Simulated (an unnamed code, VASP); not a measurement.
One calculation of Ge, two programs

```xyz
6
Lattice="-3.6689 3.6689 2.3709 3.6689 -3.6689 2.3709 3.6689 3.6689 -2.3709" Properties=species:S:1:pos:R:3 pbc="T T T"
Ge    0.0000    0.0000    0.0000
Ge    0.0000    3.6689    1.1854
Ge    3.6689    1.8344    0.5927
Ge    1.8344    3.6689   -0.5927
Ge    1.8344    0.0000    1.7781
Ge    0.0000    1.8344    2.9636
```

Alike in both runs: functional PBE; k mesh 10 × 10 × 10; occupations gaussian, width 0.1 eV; no spin polarisation.

The unnamed code relaxed the structure, and its values are those at the end. VASP's run is a single point on that final structure, the one shown.

|  | VASP | unnamed code |
| --- | --- | --- |
| version | VASP 6.6.1 | unnamed code |
| potentials or method | VASP PAW PBE potentials, release 64 (Ge_d) | scalar-relativistic, plane waves, PAW |
| plane-wave cutoff (eV) | 520 | 420 |
| valence electrons in the cell | 84 | 84 |

|  | VASP | unnamed code | unnamed code less VASP |
| --- | --- | --- | --- |
| gap on the k mesh at the Fermi level (eV) | none | none | - |
| pressure (GPa) | 0.0 | 0.0 | +0.01 |

A gap of «none» marks a metal or a gap that the smearing closes.

How long it took:

- unnamed code: 153 s of wall time on 1 thread of an Arm Neoverse V1, started by `dft run input.yaml --threads 1 --pin off --max-ram 2560MiB --backend cpu --events-out ev --progress --plain --runs-dir out`.

Each time is that of a single run on a shared host, so it is rough. The unnamed code's time covers its whole relaxation, of 4 steps. The unnamed code was a development build.
